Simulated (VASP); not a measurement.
# Ag13Ir3 in VASP: single point with PBE

Aim: the single point of Ag13Ir3 with PBE.

Everything below comes from runs of VASP 6.6.1. Logs are shortened: lines on timing, memory, paths and dates and some standing lists are left out, and cuts for length are marked.

## Step 1: The cell of the first run

The typed cell holds 16 atoms: a = 7.133 Å, b = 7.067 Å, c = 7.067 Å, α = 109.28°, β = 109.66°, γ = 109.66°.

## Step 2: Single point, PBE

The input, INCAR:

```
PREC = Accurate ; ENCUT = 520
EDIFF = 1E-7 ; ISMEAR = 0
SIGMA = 0.1 ; LREAL = Auto
LASPH = T ; NELM = 100
ALGO = Fast ; ISIF = 2
LWAVE = F ; LCHARG = F
GGA = PE ; ISYM = 0
NBANDS = 99
```

The input, KPOINTS:

```
regular mesh
0
Gamma
  4 4 4
```

The input, POSCAR:

```
Ag13Ir3
1.0
   -4.1181426304      4.1183040699     -4.1181722289
    4.0896538640      4.0613423599      4.0896848601
    4.0896875718     -4.0898230882     -4.0612314481
Ag Ir
13 3
Direct
    0.2430711556      0.9958002703      0.7490145998
    0.5027804589      0.9958256052      0.5014396420
    0.7560766672      0.5024306554      0.7547412388
    0.2566581234      0.2491269300      0.5014417302
    0.4963980517      0.7500311732      0.7547699322
    0.5027741004      0.2491308716      0.2481391072
    0.7553768792      0.7486333991      0.5014399420
    0.9954945955      0.0015557441      1.0005364753
    0.2430676795      0.4967052239      0.2481163083
    0.9954928107      0.7482270404      0.2538624539
    0.7553718257      0.2491307099      0.0009433359
    0.4963943177      0.5024564576      0.0023436290
    0.2558699608      0.7496271055      0.0019377016
    0.9952274229      0.2491305753      0.7268949127
    0.9952237524      0.4745838790      0.5014403030
    0.7697726751      0.0236779541      0.2759864659
```

Potentials or basis: VASP PAW PBE potentials, release 64 (Ag, Ir).

The run is started by

```bash
$ cat potpaw_PBE.64/Ag/POTCAR potpaw_PBE.64/Ir/POTCAR > POTCAR
$ mpirun -np 1 vasp_std > vasp.out
```

OUTCAR:

```text
PREC = Accurate
   ENCUT = 520
   EDIFF = 1E-7
   ISMEAR = 0
   LREAL = Auto
   LASPH = T
   NELM = 100
   ISIF = 2
   GGA = PE
   ISYM = 0

 ion  position               nearest neighbor table
   1  0.243  0.996  0.749-   7 2.83  10 2.85   6 2.88  13 2.88   4 2.89   5 2.90   8 2.90  14 2.91
                            12 2.92   2 2.95  11 2.97  15 3.01
   2  0.503  0.996  0.501-  16 2.86  14 2.86   9 2.88   5 2.88  13 2.88  11 2.88   4 2.90   7 2.90
                             3 2.92   6 2.92   1 2.95  10 2.95
   3  0.756  0.502  0.755-  14 2.86  15 2.86  10 2.88   8 2.88  11 2.88   7 2.88   4 2.90  13 2.90
                             6 2.92   2 2.92   5 2.95  12 2.95
   4  0.257  0.249  0.501-  15 2.83  14 2.83  16 2.83  12 2.89   8 2.89  10 2.89   1 2.89   5 2.89
                             9 2.89   2 2.90   6 2.90   3 2.90
   5  0.496  0.750  0.755-  13 2.83  12 2.85   2 2.88  11 2.88   4 2.89   1 2.90   8 2.90  15 2.91
                             9 2.92   3 2.95   7 2.97  16 3.01
   6  0.503  0.249  0.248-  16 2.86  15 2.86   1 2.88  12 2.88   7 2.88  13 2.88   4 2.90  11 2.90
                             3 2.92   2 2.92   9 2.95   8 2.95
   7  0.755  0.749  0.501-  10 2.83   1 2.83   8 2.88  12 2.88   6 2.88   3 2.88  14 2.89  16 2.89
                             2 2.90   5 2.97   9 2.97  15 2.98
   8  0.995  0.002  0.001-  11 2.83   9 2.85   3 2.88   7 2.88   4 2.89   1 2.90   5 2.90  16 2.91
                            10 2.92   6 2.95  13 2.97  14 3.01
   9  0.243  0.497  0.248-  11 2.83   8 2.85   2 2.88  13 2.88   4 2.89  10 2.90  12 2.90  15 2.91
                             5 2.92   6 2.95   7 2.97  14 3.01
  10  0.995  0.748  0.254-   7 2.83   1 2.85   3 2.88  11 2.88   4 2.89   9 2.90  12 2.90  16 2.91
                             8 2.92   2 2.95  13 2.97  15 3.01
  11  0.755  0.249  0.001-   8 2.83   9 2.83  10 2.88   5 2.88   2 2.88   3 2.88  15 2.89  16 2.89
                             6 2.90  12 2.97   1 2.97  14 2.98
  12  0.496  0.502  0.002-  13 2.83   5 2.85   6 2.88   7 2.88   4 2.89   9 2.90  10 2.90  14 2.91
                             1 2.92   3 2.95  11 2.97  16 3.01
  13  0.256  0.750  0.002-  12 2.83   5 2.83   1 2.88   9 2.88   2 2.88   6 2.88  15 2.89  14 2.89
                             3 2.90   8 2.97  10 2.97  16 2.98
  14  0.995  0.249  0.727-  16 2.60  15 2.60   4 2.83   3 2.86   2 2.86  13 2.89   7 2.89   1 2.91
                            12 2.91  11 2.98   9 3.01   8 3.01
  15  0.995  0.475  0.501-  16 2.60  14 2.60   4 2.83   3 2.86   6 2.86  11 2.89  13 2.89   9 2.91
                             5 2.91   7 2.98   1 3.01  10 3.01
  16  0.770  0.024  0.276-  14 2.60  15 2.60   4 2.83   6 2.86   2 2.86  11 2.89   7 2.89  10 2.91
                             8 2.91  13 2.98   5 3.01  12 3.01

IMPORTANT INFORMATION: All symmetrisations will be switched off!
NOSYMM: (Re-)initialisation of all symmetry stuff for point group C_1.

----------------------------------------------------------------------------------------

                                     Primitive cell

  volume of cell :     273.6080

  direct lattice vectors                    reciprocal lattice vectors
    -4.118142630  4.118304070 -4.118172229     0.000848061  0.121833303 -0.121837024
     4.089653864  4.061342360  4.089684860     0.122686413  0.122681977  0.000000373
     4.089687572 -4.089823088 -4.061231448     0.122686016  0.000000024 -0.122685110

  length of vectors
     7.132942566  7.067198366  7.067234127     0.172303028  0.173501652  0.173503587

  position of ions in fractional coordinates (direct lattice)
     0.243071156  0.995800270  0.749014600
     0.502780459  0.995825605  0.501439642
     0.756076667  0.502430655  0.754741239
     0.256658123  0.249126930  0.501441730
     0.496398052  0.750031173  0.754769932
     0.502774100  0.249130872  0.248139107
[... 8 lines left out ...]
     0.995223752  0.474583879  0.501440303
     0.769772675  0.023677954  0.275986466

  ion indices of the primitive-cell ions
   primitive index   ion index
                 1           1
                 2           2
                 3           3
                 4           4
                 5           5
                 6           6
[... 8 lines left out ...]
                15          15
                16          16

----------------------------------------------------------------------------------------

 KPOINTS: regular mesh

Automatic generation of k-mesh.
 Grid dimensions read from file:
 generate k-points for:    4    4    4

 Generating k-lattice:

  Cartesian coordinates                     Fractional coordinates (reciprocal lattice)
     0.000212015  0.030458326 -0.030459256     0.250000000 -0.000000000  0.000000000
     0.030671603  0.030670494  0.000000093     0.000000000  0.250000000  0.000000000
     0.030671504  0.000000006 -0.030671277     0.000000000 -0.000000000  0.250000000

  Length of vectors
     0.043075757  0.043375413  0.043375897

  Shift w.r.t. Gamma in fractional coordinates (k-lattice)
     0.000000000  0.000000000  0.000000000

 Subroutine IBZKPT returns following result:
 ===========================================

 Found     36 irreducible k-points:

 Following reciprocal coordinates:
            Coordinates               Weight
  0.000000  0.000000  0.000000      1.000000
  0.250000 -0.000000  0.000000      2.000000
 -0.250000  0.000000  0.250000      2.000000
  0.500000 -0.000000  0.000000      1.000000
  0.500000 -0.000000  0.500000      1.000000
  0.000000  0.250000  0.000000      2.000000
[... 16 lines left out ...]
  0.000000 -0.250000  0.500000      2.000000
  0.250000  0.250000  0.250000      2.000000
 [... further k-points ...]
   k-points           NKPTS =     36   k-points in BZ     NKDIM =     36   number of bands    NBANDS=     99
   number of dos      NEDOS =    301   number of ions     NIONS =     16
   total plane-waves  NPLWV = 157464
   dimension x,y,z NGX =    54 NGY =   54 NGZ =   54
   dimension x,y,z NGXF=   108 NGYF=  108 NGZF=  108
   ions per type =              13   3
   NGX,Y,Z   is equivalent  to a cutoff of  12.59, 12.70, 12.70 a.u.
   NGXF,Y,Z  is equivalent  to a cutoff of  25.17, 25.41, 25.41 a.u.
 SYSTEM =  unknown system
   PREC   = accura    normal or accurate (medium, high low for compatibility)
   ISTART =      0    job   : 0-new  1-cont  2-samecut
   ICHARG =      2    charge: 1-file 2-atom 10-const
   ISPIN  =      1    spin polarized calculation?
   LNONCOLLINEAR =      F non collinear calculations
   LSORBIT =      F    spin-orbit coupling
   LASPH  =      T    aspherical Exc in radial PAW
   ENCUT  =  520.0 eV  38.22 Ry    6.18 a.u.  13.26 13.14 13.14*2*pi/ulx,y,z
   NELM   =    100;   NELMIN=  2; NELMDL= -5     # of ELM steps
   EDIFF  = 0.1E-06   stopping-criterion for ELM
   LREAL  =      T    real-space projection
   EDIFFG = 0.1E-05   stopping-criterion for IOM
   NSW    =      0    number of steps for IOM
   IBRION =     -1    ionic relax: 0-MD 1-quasi-New 2-CG
   NFREE  =      0    steps in history (QN), initial steepest desc. (CG)
   ISIF   =      2    stress and relaxation
   ISYM   =      0    0-nonsym 1-usesym 2-fastsym
   POTIM  = 0.5000    time-step for ionic-motion
   TEBEG  =    0.0;   TEEND  =   0.0 temperature during run
   PSTRESS=    0.0 pullay stress
   NELECT =     170.0000    total number of electrons
   NUPDOWN=      -1.0000    fix difference up-down
   EMIN   =  10.00;   EMAX   =-10.00  energy-range for DOS
   EFERMI =   0.00;   METHOD = LEGACY
   ISMEAR =     0;   SIGMA  =   0.10  broadening in eV -4-tet -1-fermi 0-gaus
   EFERMI_NEDOS =   21; number of points for ismear=-14 and -15
   IALGO  =     68    algorithm
   IMIX   =      4    mixing-type and parameters
     AMIX     =   0.40;   BMIX     =  1.00
     AMIX_MAG =   1.60;   BMIX_MAG =  1.00
  volume/ion in A,a.u.               =      17.10       115.40
  Fermi-wavevector in a.u.,A,eV,Ry     =   1.396952  2.639857 26.551436  1.951475
  Thomas-Fermi vector in A             =   2.520256
   LORBIT       =      0    0 simple, 1 ext, 2 COOP (PROOUT), +10 PAW based schemes
   GGA     = PE    functional components
   LHFCALC =     F    Hartree Fock is set to
   AEXX    =    0.0000 exact exchange contribution
   IVDW    =     0    specifies the selected vdW correction
   LEPSILON=     F    determine dielectric tensor
   LRPA    =     F    only Hartree local field effects (RPA)
 non-spin polarized calculation
 RMM-DIIS sequential band-by-band and
 Gauss-broadening in eV      SIGMA  =   0.10
  energy-cutoff  :      520.00
  volume of cell :      273.61
 maximum number of plane-waves:      7388
 NGX is ok and might be reduce to    54

 number of electron     170.0000016 magnetization

 Free energy of the ion-electron system (eV)
  ---------------------------------------------------
  ext. energy  EPLUGINS =         0.00000000
  ---------------------------------------------------
  free energy    TOTEN  =       -58.51265627 eV

  energy without entropy =      -58.46945425  energy(sigma->0) =      -58.49105526

 E-fermi :   7.9550     XC(G=0): -12.3060

 val. band max:        7.9536635012   @ k =   0.0000  -0.0000   0.2500
 cond. band min:       7.9675603087   @ k =   0.5000   0.5000   0.2500
 fundamental gap:      0.0138968075
 Fermi energy:         7.9550413287

 k-point     1 :       0.0000    0.0000    0.0000
  band No.  band energies     occupation
      1       0.1119      2.00000
      2       1.7770      2.00000
      3       1.7770      2.00000
      4       1.8698      2.00000
      5       1.9688      2.00000
      6       1.9844      2.00000
[... 89 lines left out ...]
     96       9.9938      0.00000
     97      15.1112      0.00000

 k-point     2 :       0.2500   -0.0000    0.0000
  band No.  band energies     occupation
      1       0.4228      2.00000
      2       1.9134      2.00000
      3       1.9275      2.00000
      4       1.9988      2.00000
      5       2.0931      2.00000
      6       2.0995      2.00000
[... 2189 lines left out ...]
     96      12.3036      0.00000
     97      12.3366      0.00000

 k-point    24 :       0.2500    0.2500    0.2500
  band No.  band energies     occupation
      1       1.1894      2.00000
      2       1.7779      2.00000
      3       1.7779      2.00000
      4       1.8412      2.00000
      5       2.2209      2.00000
      6       2.2209      2.00000
[... 89 lines left out ...]
     96      10.4258      0.00000
     97      14.1187      0.00000

 [... further k-points ...]

 [bands above 97 left out]

------------------------ aborting loop because EDIFF is reached ----------------------------------------

  FORCE on cell =-STRESS in cart. coord.  units (eV):
  Direction    XX          YY          ZZ          XY          YZ          ZX
  --------------------------------------------------------------------------------------
  -------------------------------------------------------------------------------------
  Total       -0.0653469     -0.0638203     -0.0572786      0.0337228      0.0309467     -0.0428304
  in kB       -0.3826545     -0.3737149     -0.3354085      0.1974718      0.1812157     -0.2508037
  external PRESSURE =      -0.3639259 kB  Pullay stress =       0.0000000 kB

 VOLUME and BASIS-vectors are now :
 -----------------------------------------------------------------------------
  energy-cutoff  :      520.00
  volume of cell :      273.61
      direct lattice vectors                 reciprocal lattice vectors
    -4.118142630  4.118304070 -4.118172229     0.000848061  0.121833303 -0.121837024
     4.089653864  4.061342360  4.089684860     0.122686413  0.122681977  0.000000373
     4.089687572 -4.089823088 -4.061231448     0.122686016  0.000000024 -0.122685110

 POSITION                                       TOTAL-FORCE (eV/Angst)
 -----------------------------------------------------------------------------------
      6.13471      1.98199      0.02958        -0.000322      0.001337     -0.000207
      4.05279      4.06419     -0.03439         0.003736     -0.005086      0.004812
      2.02779      2.06754     -4.12405         0.004925     -0.002444      0.000066
      2.01263      0.01798     -2.07458        -0.004134      0.004665     -0.006371
      4.10990      2.00358     -2.04216         0.000835      0.001164     -0.000263
     -0.03683      2.06754     -2.05939        -0.000025     -0.000400      0.004509
[... 8 lines left out ...]
     -0.10686      3.97528     -4.19407         0.020561      0.043416      0.020647
     -1.94450      2.13759     -4.19407        -0.044173     -0.021211      0.021138
 -----------------------------------------------------------------------------------
    total drift:                                0.000394      0.008924     -0.003747

  FREE ENERGIE OF THE ION-ELECTRON SYSTEM (eV)
  ---------------------------------------------------
  free  energy   TOTEN  =       -58.5126562679 eV

  energy  without entropy=      -58.4694542539  energy(sigma->0) =      -58.49105526
```

Run time: 60 min. Hardware: 1 thread of Intel Xeon Platinum 8375C at 2.90GHz (Ice Lake), shared host; peak memory 0.78 GiB.

Results:

| Property | Result |
| --- | --- |
| Free energy | -58.5127 eV |
| Pressure | 0.0 GPa |
| Largest force | 0.053 eV/Å |
| Band gap on the k mesh | zero (bands 85 and 86 overlap by 1.36 eV) |

Forces in eV/Å, atoms in the order of the input:
```
Ag   0.000  0.001  0.000
Ag   0.004 -0.005  0.005
Ag   0.005 -0.002  0.000
Ag  -0.004  0.005 -0.006
Ag   0.001  0.001  0.000
Ag   0.000  0.000  0.005
Ag  -0.001 -0.007 -0.002
Ag  -0.002  0.001  0.000
Ag  -0.001  0.000  0.000
Ag  -0.001  0.001  0.000
Ag  -0.002  0.003  0.007
Ag  -0.002  0.001 -0.001
Ag   0.008  0.002 -0.004
Ir   0.021 -0.021 -0.043
Ir   0.021  0.043  0.021
Ir  -0.044 -0.021  0.021
```

Caveat: spin-orbit coupling is left out, which moves the levels of the heavy elements.
